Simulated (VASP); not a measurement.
A run of VASP 6.6.1:

The input INCAR:

```
SYSTEM = SiNi2
PREC = Accurate ; ENCUT = 600
EDIFF = 1E-6 ; ISMEAR = -1
SIGMA = 0.05 ; LREAL = .FALSE.
LASPH = .TRUE. ; NELM = 150
ALGO = Fast ; ISIF = 3
LWAVE = .FALSE. ; LCHARG = .FALSE.
ISPIN = 2 ; MAGMOM = 1 1 1 1 1 1 1 1 0 0 0 0
LORBIT = 11 ; LMAXMIX = 4
GGA = PE ; IVDW = 12
IBRION = 2 ; NSW = 60
EDIFFG = -0.01 ; KPAR = 4
```

The input KPOINTS:

```
regular mesh
0
G
  6 7 4
  0 0 0
```

POSCAR

```
SiNi2
1.0
    4.9900000000      0.0000000000      0.0000000000
    0.0000000000      3.7200000000      0.0000000000
    0.0000000000      0.0000000000      7.0300000000
Ni Si
8 4
Direct
    0.3250000000      0.7500000000      0.9370000000
    0.6750000000      0.2500000000      0.0630000000
    0.1750000000      0.2500000000      0.4370000000
    0.8250000000      0.7500000000      0.5630000000
    0.4580000000      0.7500000000      0.2970000000
    0.5420000000      0.2500000000      0.7030000000
    0.0420000000      0.2500000000      0.7970000000
    0.9580000000      0.7500000000      0.2030000000
    0.7860000000      0.7500000000      0.8860000000
    0.2140000000      0.2500000000      0.1140000000
    0.7140000000      0.2500000000      0.3860000000
    0.2860000000      0.7500000000      0.6140000000
```

Potentials or basis: VASP PAW PBE potentials, release 64 (Ni, Si).

Run with:

```bash
$ cat potpaw_PBE.64/Ni/POTCAR potpaw_PBE.64/Si/POTCAR > POTCAR
$ mpirun -np 4 vasp_std > vasp.out
```

Hardware: 4 MPI ranks on Intel(R) Xeon(R) Platinum 8259CL CPU @ 2.50GHz (Skylake/Cascade Lake) (shared host).

Task: Estimate the wall time of this run.

Result: Wall time 57 min on 4 MPI ranks on Intel(R) Xeon(R) Platinum 8259CL CPU @ 2.50GHz (Skylake/Cascade Lake), on a shared host, peak memory 0.77 GiB a rank. Counts: scf iterations 165, k points 48, ion steps 18.
